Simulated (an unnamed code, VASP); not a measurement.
**CuO: VASP beside the unnamed code**

```
Cu O
1.0
     2.87950    0.00000    0.00000
     0.03907    2.87928    0.00000
     0.01750    0.01724    5.17634
Cu O
2 2
Direct
  0.00000 0.50000 0.00000
  0.50000 0.00000 0.50000
  0.99842 0.00167 0.74989
  0.00158 0.99833 0.25011
```

Alike in both runs: functional r2SCAN; k mesh 9 × 9 × 5; occupations fermi-dirac, width 0.05 eV; no spin polarisation.

|  | VASP | unnamed code |
| --- | --- | --- |
| version | VASP 6.6.1 | unnamed code |
| potentials or method | VASP PAW PBE potentials, release 64 (Cu, O) | unnamed-code PAW |
| plane-wave cutoff (eV) | 520 | 500 |
| valence electrons in the cell | 34 | 50 |
| task | single point | band structure |

```tsv
	VASP	unnamed code	unnamed code less VASP
gap on the k mesh at the Fermi level (eV)	none	none	-
pressure (GPa)	0.2	-0.7	-0.90
traceless stress, the component that is largest in VASP (GPa)	-1.45	-1.81	-0.363
rms of the force components (eV/Å)	0.005	0.005	+0.0003
```

VASP's potentials were made for PBE, not for r2SCAN. Atom by atom the forces differ by 0.000 eV/Å (rms over components). A gap of «none» marks a metal or a gap that the smearing closes. The functional is the same, so the differences come from potentials, cutoffs and numerics. VASP's potentials hold 34 valence electrons a cell and the unnamed code's 50, so a difference there can come from the potentials and not from the codes.

Cost of the runs:

|  | VASP | unnamed code |
| --- | --- | --- |
| wall time | not given | 28 s |
| run on | 1 core | 2 threads |
| processor | Intel Xeon 6975P-C (Granite Rapids) | Arm Neoverse V1 |
| launch command | `mpirun -np 1 vasp_std > vasp.out` | `dft run input.yaml --threads 2 --pin off --max-ram 5632MiB --backend cpu --events-out ev --progress --plain --runs-dir out` |

Each run was timed once on a shared host, so it is rough. A time includes anything else that the run computed. The unnamed code was a development build. These times show the scale of the cost.
